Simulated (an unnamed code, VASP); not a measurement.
**Ca8CO: VASP beside the unnamed code**

The input INCAR:

```
ALGO     = Normal         # electronic algorithm
DIPOL    = 0.5 0.5 0.301
EDIFF    = 1E-6           # SCF threshold, eV
ENCUT    = 520            # plane-wave cutoff, eV
GGA      = PE             # functional
IDIPOL   = 3            
ISIF     = 2              # what is computed and relaxed
ISMEAR   = 0              # smearing method
LASPH    = T              # aspherical terms in the spheres
LCHARG   = T              # write CHGCAR
LDIPOL   = T            
LELF     = T              # ELF
LREAL    = F              # projectors in reciprocal space
LVACPOTAV= T            
LVHAR    = T            
LWAVE    = F              # write WAVECAR
NBANDS   = 56             # bands
NELM     = 60             # most SCF steps
PREC     = Accurate       # precision mode
SIGMA    = 0.1            # smearing width, eV
```

File KPOINTS:

```
k-points
0
Gamma
  6 6 1
```

The input POSCAR:

```
Ca8CO
1.0
    7.8132359319      0.0000000000      0.0000000000
   -3.9066179659      6.7664608028      0.0000000000
    0.0000000000      0.0000000000     21.1477493937
Ca C O
8 1 1
Direct
    0.3333333333      0.1666666667      0.1891454228
    0.3333333333      0.6666666667      0.1891454228
    0.8333333333      0.1666666667      0.1891454228
    0.8333333333      0.6666666667      0.1891454228
    0.1666666667      0.3333333333      0.3308980669
    0.1666666667      0.8333333333      0.3308980669
    0.6666666667      0.3333333333      0.3308980669
    0.6666666667      0.8333333333      0.3308980669
    0.3333333333      0.1666666667      0.4372923672
    0.3333333333      0.1666666667      0.4916716763
```

Input for the unnamed code:

```yaml
crystal:
  lattice:
    - [7.8132359319, 0.0, 0.0]
    - [-3.9066179659, 6.7664608028, 0.0]
    - [0.0, 0.0, 21.1477493937]
  atoms:
    - { symbol: Ca, position: [0.3333333333, 0.1666666667, 0.1891454228] }
    - { symbol: Ca, position: [0.3333333333, 0.6666666667, 0.1891454228] }
    - { symbol: Ca, position: [0.8333333333, 0.1666666667, 0.1891454228] }
    - { symbol: Ca, position: [0.8333333333, 0.6666666667, 0.1891454228] }
    - { symbol: Ca, position: [0.1666666667, 0.3333333333, 0.3308980669] }
    - { symbol: Ca, position: [0.1666666667, 0.8333333333, 0.3308980669] }
    - { symbol: Ca, position: [0.6666666667, 0.3333333333, 0.3308980669] }
    - { symbol: Ca, position: [0.6666666667, 0.8333333333, 0.3308980669] }
    - { symbol: C, position: [0.3333333333, 0.1666666667, 0.4372923672] }
    - { symbol: O, position: [0.3333333333, 0.1666666667, 0.4916716763] }
basis:
  ecutwfc: 420
kpoints:
  mp_grid: { grid: [6, 6, 1] }
hamiltonian:
  xc: pbe
scf:
  occupations: { method: gaussian, width: 0.1 }
output:
  forces: true
  eigenvalues: true
efield:
  axis: 3
  dipole_correction: true
  ramp_width: 0.04
```

Alike in both runs: task single point; functional PBE; k mesh 6 × 6 × 1; occupations gaussian, width 0.1 eV; no spin polarisation.

|  | VASP | unnamed code |
| --- | --- | --- |
| version | VASP 6.6.1 | unnamed code |
| potentials or method | VASP PAW PBE potentials, release 64 (Ca_sv, C, O) | scalar-relativistic, plane waves, PAW |
| plane-wave cutoff (eV) | 520 | 420 |
| valence electrons in the cell | 90 | 90 |

```tsv
	VASP	unnamed code	unnamed code less VASP
gap on the k mesh at the Fermi level (eV)	none	none	-
rms of the force components (eV/Å)	0.557	0.341	-0.2169
work function, face that differs most (eV)	3.28	3.27	-0.015
```

Atom by atom the forces differ by 0.224 eV/Å (rms over components). A gap of «none» marks a metal or a gap that the smearing closes. With one functional, cell and mesh, what is left measures potentials, basis and numerics.

Noted on VASP's run: the standard files for N, O and F lose accuracy on very short bonds.

Run times:

- unnamed code: 6.6 s of wall time on 4 threads of an AMD EPYC 9B14 (Zen 4), started by `dft run input.yaml --threads 4 --pin off --max-ram 12288MiB --backend cpu --events-out ev --progress --plain --runs-dir out`.

Each time is that of a single run on a shared host, so it is rough. A time includes anything else that the run computed. The unnamed code was a development build. These times show the scale of the cost.
